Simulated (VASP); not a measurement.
# Co (P6_3/mmc) in VASP: single point with PBE

Aim: the single point of Co with PBE.

Program: VASP 6.6.1. These are calculated values, not measurements. Logs are shortened: lines on timing, memory, paths and dates and some standing lists are left out, and cuts for length are marked.

### Step 1. The cell of the first run

Symmetry: P6_3/mmc, No. 194, hexagonal system. Conventional cell: a = 2.507 Å, b = 2.507 Å, c = 3.970 Å, α = 90.00°, β = 90.00°, γ = 120.00°. Within 3.2 Å of Co (site symmetry -6m2) lie 12 Co at 2.46 to 2.51 Å.

### Step 2. Single point, PBE

POSCAR

```
Co
1.0
    2.5070040000      0.0000000000      0.0000000000
   -1.2534970000      2.1711310000      0.0000000000
    0.0000000000      0.0000000000      3.9699060000
Co
2
Direct
    0.3333300000      0.6666700000      0.2500000000
    0.6666600000      0.3333300000      0.7500000000
```

INCAR.step1

```
ALGO = Normal
EDIFF = 1E-7
ENCUT = 520
GGA = PE
ISIF = 2
ISMEAR = -1
LASPH = True
LCHARG = True
LMAXMIX = 4
LREAL = False
LWAVE = False
NBANDS = 16
NELM = 100
PREC = Accurate
SIGMA = 0.1
```

KPOINTS.step1

```
k-points
0
Gamma
  15 15 9
```

INCAR.step2

```
ALGO = Normal
EDIFF = 1E-7
ENCUT = 520
GGA = PE
ICHARG = 11
ISIF = 2
ISMEAR = -5
LASPH = True
LCHARG = False
LMAXMIX = 4
LORBIT = 10
LREAL = False
LWAVE = False
NBANDS = 16
NEDOS = 2001
NELM = 100
PREC = Accurate
SIGMA = 0.1
```

KPOINTS.step2

```
k-points
0
Gamma
  23 23 14
```

Potentials or basis: VASP PAW PBE potentials, release 64 (Co).

The run is started by

```bash
> cat potpaw_PBE.64/Co/POTCAR > POTCAR
> cp INCAR.step1 INCAR
> cp KPOINTS.step1 KPOINTS
> mpirun -np 1 vasp_std > vasp.out
> cp INCAR.step2 INCAR
> cp KPOINTS.step2 KPOINTS
> mpirun -np 1 vasp_std > vasp.out
```

OUTCAR:

```text
EDIFF = 1E-7
   ENCUT = 520
   GGA = PE
   ICHARG = 11
   ISIF = 2
   ISMEAR = -5
   LASPH = True
   LORBIT = 10
   LREAL = False
   NELM = 100
   PREC = Accurate

 ion  position               nearest neighbor table
   1  0.333  0.667  0.250-   2 2.46   2 2.46   2 2.46   2 2.46   2 2.46   2 2.46
   2  0.667  0.333  0.750-   1 2.46   1 2.46   1 2.46   1 2.46   1 2.46   1 2.46

  LATTYP: Found a hexagonal cell.
 ALAT       =     2.5070040000
 C/A-ratio  =     1.5835259936

  Lattice vectors:

 A1 = (   2.5070040000,   0.0000000000,   0.0000000000)
 A2 = (  -1.2534970000,   2.1711310000,   0.0000000000)
 A3 = (   0.0000000000,   0.0000000000,   3.9699060000)

Analysis of symmetry for initial positions (statically):
=====================================================================
 Subroutine PRICEL returns:
 Original cell was already a primitive cell.

 Routine SETGRP: Setting up the symmetry group for a
 hexagonal supercell.

 Subroutine GETGRP returns: Found  8 space group operations
 (whereof  2 operations were pure point group operations)
 out of a pool of 24 trial point group operations.

The static configuration has the point symmetry C_2 .
 The point group associated with its full space group is D_2h.

Analysis of symmetry for dynamics (positions and initial velocities):
=====================================================================
 Subroutine PRICEL returns:
 Original cell was already a primitive cell.

 Routine SETGRP: Setting up the symmetry group for a
 hexagonal supercell.

 Subroutine GETGRP returns: Found  8 space group operations
 (whereof  2 operations were pure point group operations)
 out of a pool of 24 trial point group operations.

The dynamic configuration has the point symmetry C_2 .
 The point group associated with its full space group is D_2h.

 Subroutine INISYM returns: Found  8 space group operations
 (whereof  2 operations are pure point group operations),
 and found     1 'primitive' translations

----------------------------------------------------------------------------------------

                                     Primitive cell

  volume of cell :      21.6083

  direct lattice vectors                    reciprocal lattice vectors
     2.507004000  0.000000000  0.000000000     0.398882491  0.230293799  0.000000000
    -1.253497000  2.171131000  0.000000000     0.000000000  0.460589435  0.000000000
     0.000000000  0.000000000  3.969906000     0.000000000  0.000000000  0.251895133

  length of vectors
     2.507004000  2.507003101  3.969906000     0.460589270  0.460589435  0.251895133

  position of ions in fractional coordinates (direct lattice)
     0.333330000  0.666670000  0.250000000
     0.666660000  0.333330000  0.750000000

  ion indices of the primitive-cell ions
   primitive index   ion index
                 1           1
                 2           2

----------------------------------------------------------------------------------------

 KPOINTS: k-points

Automatic generation of k-mesh.
 Grid dimensions read from file:
 generate k-points for:   23   23   14

 Generating k-lattice:

  Cartesian coordinates                     Fractional coordinates (reciprocal lattice)
     0.017342717  0.010012774  0.000000000     0.043478261  0.000000000  0.000000000
     0.000000000  0.020025628  0.000000000     0.000000000  0.043478261  0.000000000
     0.000000000  0.000000000  0.017992510     0.000000000  0.000000000  0.071428571

  Length of vectors
     0.020025620  0.020025628  0.017992510

  Shift w.r.t. Gamma in fractional coordinates (k-lattice)
     0.000000000  0.000000000  0.000000000

 TETIRR: Found  18655 inequivalent tetrahedra from    44436

 Subroutine IBZKPT returns following result:
 ===========================================

 Found   1152 irreducible k-points:

 Following reciprocal coordinates:
            Coordinates               Weight
  0.000000  0.000000  0.000000      1.000000
  0.043478  0.000000  0.000000      4.000000
  0.000000  0.043478  0.000000      2.000000
  0.086957  0.000000  0.000000      4.000000
  0.000000  0.086957  0.000000      2.000000
  0.130435  0.000000  0.000000      4.000000
[... 16 lines left out ...]
  0.000000  0.478261  0.000000      2.000000
  0.043478  0.043478  0.000000      4.000000
 [... further k-points ...]
   k-points           NKPTS =   1152   k-points in BZ     NKDIM =   1152   number of bands    NBANDS=     16
   number of dos      NEDOS =   2001   number of ions     NIONS =      2
   total plane-waves  NPLWV =  12000
   dimension x,y,z NGX =    20 NGY =   20 NGZ =   30
   dimension x,y,z NGXF=    40 NGYF=   40 NGZF=   60
   ions per type =               2
   NGX,Y,Z   is equivalent  to a cutoff of  13.26, 13.26, 12.56 a.u.
   NGXF,Y,Z  is equivalent  to a cutoff of  26.53, 26.53, 25.13 a.u.
 SYSTEM =  unknown system
   PREC   = accura    normal or accurate (medium, high low for compatibility)
   ISTART =      0    job   : 0-new  1-cont  2-samecut
   ICHARG =     11    charge: 1-file 2-atom 10-const
   ISPIN  =      1    spin polarized calculation?
   LNONCOLLINEAR =      F non collinear calculations
   LSORBIT =      F    spin-orbit coupling
   LASPH  =      T    aspherical Exc in radial PAW
   ENCUT  =  520.0 eV  38.22 Ry    6.18 a.u.   4.66  4.66  7.38*2*pi/ulx,y,z
   NELM   =    100;   NELMIN=  2; NELMDL=  0     # of ELM steps
   EDIFF  = 0.1E-06   stopping-criterion for ELM
   LREAL  =      F    real-space projection
   EDIFFG = 0.1E-05   stopping-criterion for IOM
   NSW    =      0    number of steps for IOM
   IBRION =     -1    ionic relax: 0-MD 1-quasi-New 2-CG
   NFREE  =      0    steps in history (QN), initial steepest desc. (CG)
   ISIF   =      2    stress and relaxation
   ISYM   =      2    0-nonsym 1-usesym 2-fastsym
   POTIM  = 0.5000    time-step for ionic-motion
   TEBEG  =    0.0;   TEEND  =   0.0 temperature during run
   PSTRESS=    0.0 pullay stress
   NELECT =      18.0000    total number of electrons
   NUPDOWN=      -1.0000    fix difference up-down
   EMIN   =  10.00;   EMAX   =-10.00  energy-range for DOS
   EFERMI =   0.00;   METHOD = LEGACY
   ISMEAR =    -5;   SIGMA  =   0.10  broadening in eV -4-tet -1-fermi 0-gaus
   EFERMI_NEDOS =   21; number of points for ismear=-14 and -15
   IALGO  =     38    algorithm
   IMIX   =      4    mixing-type and parameters
     AMIX     =   0.40;   BMIX     =  1.00
     AMIX_MAG =   1.60;   BMIX_MAG =  1.00
  volume/ion in A,a.u.               =      10.80        72.91
  Fermi-wavevector in a.u.,A,eV,Ry     =   1.540371  2.910878 32.283112  2.372742
  Thomas-Fermi vector in A             =   2.646467
   LORBIT       =     10    0 simple, 1 ext, 2 COOP (PROOUT), +10 PAW based schemes
   GGA     = PE    functional components
   LHFCALC =     F    Hartree Fock is set to
   AEXX    =    0.0000 exact exchange contribution
   IVDW    =     0    specifies the selected vdW correction
   LEPSILON=     F    determine dielectric tensor
   LRPA    =     F    only Hartree local field effects (RPA)
 non-spin polarized calculation
 Fermi weights with tetrahedron method with Bloechl corrections
  energy-cutoff  :      520.00
  volume of cell :       21.61
 maximum number of plane-waves:       592

 number of electron      17.9999993 magnetization

 Free energy of the ion-electron system (eV)
  ---------------------------------------------------
  ext. energy  EPLUGINS =         0.00000000
  ---------------------------------------------------
  free energy    TOTEN  =       -13.59783532 eV

  energy without entropy =      -13.59783532  energy(sigma->0) =      -13.59783532

 E-fermi :  10.2436     XC(G=0): -13.4447

 val. band max:       10.3184231108   @ k =   0.0000   0.0000   0.0000
 cond. band min:      10.1989917767   @ k =   0.0000   0.1304   0.5000
 fundamental gap:     -0.1194313342
 Fermi energy:        10.2435567697

 k-point     1 :       0.0000    0.0000    0.0000
  band No.  band energies     occupation
      1       1.3713      2.00000
      2       5.6187      2.00000
      3       8.4573      2.00000
      4       8.4573      2.00000
      5       8.5202      2.00000
      6       8.8203      2.00000
[... 8 lines left out ...]
     15      34.6190      0.00000
     16      34.6195      0.00000

 k-point     2 :       0.0435    0.0000    0.0000
  band No.  band energies     occupation
      1       1.4371      2.00000
      2       5.6599      2.00000
      3       8.3517      2.00000
      4       8.4893      2.00000
      5       8.6142      2.00000
      6       8.8038      2.00000
[... 8 lines left out ...]
     15      33.3480      0.00000
     16      33.7120      0.00000

 k-point     3 :       0.0000    0.0435    0.0000
  band No.  band energies     occupation
      1       1.4371      2.00000
      2       5.6599      2.00000
      3       8.3517      2.00000
      4       8.4893      2.00000
      5       8.6142      2.00000
      6       8.8038      2.00000
[... 8 lines left out ...]
     15      33.3481      0.00000
     16      33.7120      0.00000

 k-point     4 :       0.0870    0.0000    0.0000
  band No.  band energies     occupation
      1       1.6332      2.00000
      2       5.7785      2.00000
      3       8.2022      2.00000
      4       8.5839      2.00000
      5       8.7135      2.00000
      6       8.7775      2.00000
[... 8 lines left out ...]
     15      32.4145      0.00000
     16      32.4729      0.00000

 k-point     5 :       0.0000    0.0870    0.0000
  band No.  band energies     occupation
      1       1.6332      2.00000
      2       5.7785      2.00000
      3       8.2022      2.00000
      4       8.5839      2.00000
      5       8.7135      2.00000
      6       8.7776      2.00000
[... 8 lines left out ...]
     15      32.4145      0.00000
     16      32.4729      0.00000

 k-point     6 :       0.1304    0.0000    0.0000
  band No.  band energies     occupation
      1       1.9543      2.00000
      2       5.9589      2.00000
      3       8.0349      2.00000
      4       8.4713      2.00000
      5       8.6660      2.00000
      6       8.7367      2.00000
[... 8 lines left out ...]
     15      31.1446      0.00000
     16      31.9941      0.00000
[... 267 lines left out ...]
 k-point    21 :       0.0000    0.4348    0.0000
  band No.  band energies     occupation
      1       5.7209      2.00000
      2       6.2159      2.00000
      3       6.4683      2.00000
      4       7.9167      2.00000
      5       8.2278      2.00000
      6       8.5481      2.00000
[... 8 lines left out ...]
     15      24.4143      0.00000
     16      25.1502      0.00000

 k-point    22 :       0.4783    0.0000    0.0000
  band No.  band energies     occupation
      1       5.9290      2.00000
      2       6.1268      2.00000
      3       6.4108      2.00000
      4       8.0275      2.00000
      5       8.2011      2.00000
      6       8.5251      2.00000
[... 8 lines left out ...]
     15      23.5570      0.00000
     16      24.8178      0.00000

 k-point    23 :       0.0000    0.4783    0.0000
  band No.  band energies     occupation
      1       5.9290      2.00000
      2       6.1268      2.00000
      3       6.4108      2.00000
      4       8.0275      2.00000
      5       8.2011      2.00000
      6       8.5250      2.00000
[... 8 lines left out ...]
     15      23.5569      0.00000
     16      24.8177      0.00000

 k-point    24 :       0.0435    0.0435    0.0000
  band No.  band energies     occupation
      1       1.5681      2.00000
      2       5.7398      2.00000
      3       8.2436      2.00000
      4       8.5534      2.00000
      5       8.6991      2.00000
      6       8.7714      2.00000
[... 8 lines left out ...]
     15      31.8301      0.00000
     16      33.7090      0.00000

 [... further k-points ...]

------------------------ aborting loop because EDIFF is reached ----------------------------------------

  FORCE on cell =-STRESS in cart. coord.  units (eV):
  Direction    XX          YY          ZZ          XY          YZ          ZX
  --------------------------------------------------------------------------------------
  -------------------------------------------------------------------------------------
  Total       -2.2110417     -2.2111459     -1.5995677     -0.0000051      0.0000000      0.0000000
  in kB     -163.9404897   -163.9482199   -118.6019778     -0.0003776      0.0000000      0.0000000
  external PRESSURE =    -148.8302291 kB  Pullay stress =       0.0000000 kB

 VOLUME and BASIS-vectors are now :
 -----------------------------------------------------------------------------
  energy-cutoff  :      520.00
  volume of cell :       21.61
      direct lattice vectors                 reciprocal lattice vectors
     2.507004000  0.000000000  0.000000000     0.398882491  0.230293799  0.000000000
    -1.253497000  2.171131000  0.000000000     0.000000000  0.460589435  0.000000000
     0.000000000  0.000000000  3.969906000     0.000000000  0.000000000  0.251895133

 POSITION                                       TOTAL-FORCE (eV/Angst)
 -----------------------------------------------------------------------------------
     -0.00001      1.44743      0.99248         0.000000      0.000394     -0.000000
      1.25349      0.72370      2.97743        -0.000000     -0.000394      0.000000
 -----------------------------------------------------------------------------------
    total drift:                                0.000000     -0.000000     -0.000000

  FREE ENERGIE OF THE ION-ELECTRON SYSTEM (eV)
  ---------------------------------------------------
  free  energy   TOTEN  =       -13.5978353222 eV

  energy  without entropy=      -13.5978353222  energy(sigma->0) =      -13.59783532

 total charge

# of ion       s       p       d       tot
------------------------------------------
    1        0.483   0.518   7.280   8.281
    2        0.483   0.518   7.280   8.281
--------------------------------------------------
tot          0.966   1.036  14.561  16.562
```

Wall time 4.2 min (1 thread of Intel Xeon Platinum 8488C (Sapphire Rapids), shared host); peak memory 0.47 GiB.

Results:

- Valence electrons inside the program's atomic spheres: Co 8.28

Levels at points of the mesh, in eV from the Fermi level:
```csv
k point,band 5,band 6,band 7,band 8,band 9,band 10,band 11,band 12,band 13,band 14
"(0.00, 0.00, 0.00)",-1.72,-1.42,-1.42,-1.17,-1.17,0.07,0.07,0.19,7.19,21.67
"(0.00, 0.00, 0.50)",-1.89,-1.89,-1.89,-1.89,-0.24,-0.24,-0.24,-0.24,15.84,15.84
```

Caveat: the run has no spin polarisation; tetrahedron occupations give inexact forces and stress in metals. Spin polarisation is off, so any magnetic state and its effect on volume and gap are missing.
